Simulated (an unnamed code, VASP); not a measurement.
BaTe: VASP beside the unnamed code

The input POSCAR:

```
BaTe
1.0
    0.0000000000      3.4100000000      3.4100000000
    3.4100000000      0.0000000000      3.4100000000
    3.4100000000      3.4100000000      0.0000000000
Ba Te
1 1
Direct
    0.0000000000      0.0000000000      0.0000000000
    0.5000000000      0.5000000000      0.5000000000
```

Contents of INCAR.step1:

```
PREC = Accurate
ENCUT = 520
EDIFF = 1E-5
ISMEAR = -1
SIGMA = 0.05
LREAL = False
LASPH = True
NELM = 80
ALGO = Normal
ISIF = 2
LWAVE = True
LCHARG = False
GGA = PE
NBANDS = 15
```

INCAR.step2

```
PREC = Accurate
ENCUT = 520
EDIFF = 1E-6
ISMEAR = -1
SIGMA = 0.05
LREAL = False
LASPH = True
NELM = 80
ALGO = Normal
ISIF = 2
LWAVE = False
LCHARG = False
GGA = PE
LHFCALC = True
AEXX = 0.05
HFSCREEN = 0.2
PRECFOCK = Normal
ISTART = 1
NBANDS = 15
```

The input KPOINTS:

```
regular mesh
0
Gamma
  4 4 4
```

File input.yaml:

```yaml
crystal:
  lattice:
    - [0.0, 3.41, 3.41]
    - [3.41, 0.0, 3.41]
    - [3.41, 3.41, 0.0]
  atoms:
    - { symbol: Ba, position: [0.0, 0.0, 0.0] }
    - { symbol: Te, position: [0.5, 0.5, 0.5] }
hamiltonian:
  xc: { exchange: pbe, correlation: pbe, exx: { coeff: 0.05, omega: 0.2 } }
  pseudopotentials: { kind: paw }
kpoints:
  mp_grid: { grid: [4, 4, 4] }
scf:
  occupations: { method: fermi_dirac, width: 0.05 }
output:
  forces: true
  stress: true
  eigenvalues: true
```

Alike in both runs: task single point; functional PBE-based screened hybrid with a share of 0.05 of exact exchange and HFSCREEN = 0.2; k mesh 4 × 4 × 4; occupations fermi-dirac, width 0.05 eV; no spin polarisation.

|  | VASP | unnamed code |
| --- | --- | --- |
| version | VASP 6.6.1 | unnamed code |
| potentials or method | VASP PAW PBE potentials, release 64 (Ba_sv, Te) | unnamed-code PAW |
| plane-wave cutoff (eV) | 520 | 420 |
| valence electrons in the cell | 16 | 26 |

```tsv
	VASP	unnamed code	unnamed code less VASP
gap on the k mesh at the Fermi level (eV)	1.46	1.56	+0.096
least direct gap on the mesh (eV)	1.85	1.91	+0.059
pressure (GPa)	4.3	3.8	-0.42
```

VASP's potentials were made for PBE, not for PBE-based screened hybrid. VASP's potentials hold 16 valence electrons a cell and the unnamed code's 26, so a difference there can come from the potentials and not from the codes.

Spin-orbit coupling is off throughout.

Time and hardware:

|  | VASP | unnamed code |
| --- | --- | --- |
| wall time | not given | 22 s |
| run on | 1 core | 2 threads |
| processor | Intel Xeon Platinum 8488C (Sapphire Rapids) | Intel Xeon 6975P-C (Granite Rapids) |
| launch command | `mpirun -np 1 vasp_std > vasp.out` | `dft run input.yaml --threads 2 --pin off --max-ram 5632MiB --backend cpu --events-out ev --progress --plain --runs-dir out` |

Each run was timed once on a host shared with other jobs, which can slow it. A run may also have computed things that aren't shown. The unnamed code was a development build. These times show the scale of the cost.
